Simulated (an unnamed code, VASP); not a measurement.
# Two plane-wave programs on CdHgS2

```xyz
4
Lattice="2.0893 1.2063 6.8026 -2.0893 1.2063 6.8026 0.0000 -2.4125 6.8026" Properties=species:S:1:pos:R:3 pbc="T T T"
Cd    2.0893    1.2063    6.8159
Hg    0.0000    0.0000   10.1975
S     0.0000    0.0000    7.6309
S     0.0000    0.0000   17.8718
```

Alike in both runs: task single point; functional r2SCAN; k mesh 6 × 6 × 6; no spin polarisation.

```csv
,VASP,unnamed code
version,VASP 6.6.1,unnamed code
potentials or method,"VASP PAW PBE potentials, release 64 (Cd, Hg, S)","plane waves, PAW"
plane-wave cutoff (eV),520,500
occupations,"gaussian, width 0.01 eV",fixed
valence electrons in the cell,36,52
```

The unnamed code gave:

* gap on the k mesh at the Fermi level (eV): 0.51
* pressure (GPa): 0.0

Task: Which values does VASP return?

Result: gap on the k mesh at the Fermi level (eV): 0.50; pressure (GPa): 0.3.

VASP's potentials were made for PBE, not for r2SCAN. VASP's potentials hold 36 valence electrons a cell and the unnamed code's 52, so a difference there can come from the potentials and not from the codes.

Neither program's run includes spin-orbit coupling.

Cost of the runs:

|  | VASP | unnamed code |
| --- | --- | --- |
| wall time | not given | 4.1 s |
| run on | 1 core | 4 threads |
| processor | AMD EPYC 7R43 (Zen 3) | Intel Xeon 6975P-C (Granite Rapids) |
| launch command | `mpirun -np 1 vasp_std > vasp.out` | `dft run input.yaml --threads 4 --pin off --max-ram 3686MiB --backend cpu --events-out ev --progress --plain --runs-dir out` |

Each time is that of a single run on a host shared with other jobs, which can slow it. A time includes anything else that the run computed. The unnamed code was a development build.
